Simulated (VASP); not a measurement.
**PbSe: single point with B3LYP**

The system is PbSe.

```
Pb Se
1.0
     0.00000    2.99817    2.99817
     2.99817    0.00000    2.99817
     2.99817    2.99817    0.00000
Pb Se
1 1
Cartesian
  0.0000 0.0000 0.0000
  2.9982 2.9982 2.9982
```

```yaml
Program: VASP 6.6.1
Task: single point
Functional: B3LYP
Potentials_or_basis: VASP PAW PBE potentials, release 64 (Pb_d, Se)
Cutoff: 520 eV
k_mesh: 4 × 4 × 4
Occupations: fermi-dirac, width 0.05 eV
Spin: no spin polarisation
Dipole_correction: no
Grid_for_exact_exchange_PRECFOCK: Normal
Further_INCAR_settings: ALGO = Normal; EDIFF = 1e-06; NBANDS = 17
Share_of_exact_exchange: 0.2
```

```
Pressure               : 9.0 GPa
Band gap on the k mesh : 1.03 eV
```

Levels at points of the mesh, in eV from the valence-band top:
| k point | band 8 | band 9 | band 10 | band 11 | band 12 | band 13 |
| --- | --- | --- | --- | --- | --- | --- |
| (0.00, 0.00, 0.00) | -2.54 | -2.54 | -2.54 | 5.89 | 5.89 | 5.89 |
| (0.50, 0.00, 0.00) | -2.03 | -2.03 | 0.00 | 1.03 | 2.39 | 2.39 |
| (0.50, 0.50, 0.00) | -6.10 | -4.10 | -4.10 | 4.58 | 6.98 | 6.98 |

Run time: 8.1 min on 1 thread of Intel(R) Xeon(R) Platinum 8259CL CPU @ 2.50GHz (Skylake/Cascade Lake), on a shared host, peak memory 0.18 GiB.

Caveat: the k points lie up to 0.45 Å⁻¹ apart; the PAW data sets were made with another functional, which shifts forces and pressure a little; spin-orbit coupling is left out, which moves the levels of the heavy elements. A k mesh can miss the band edges.
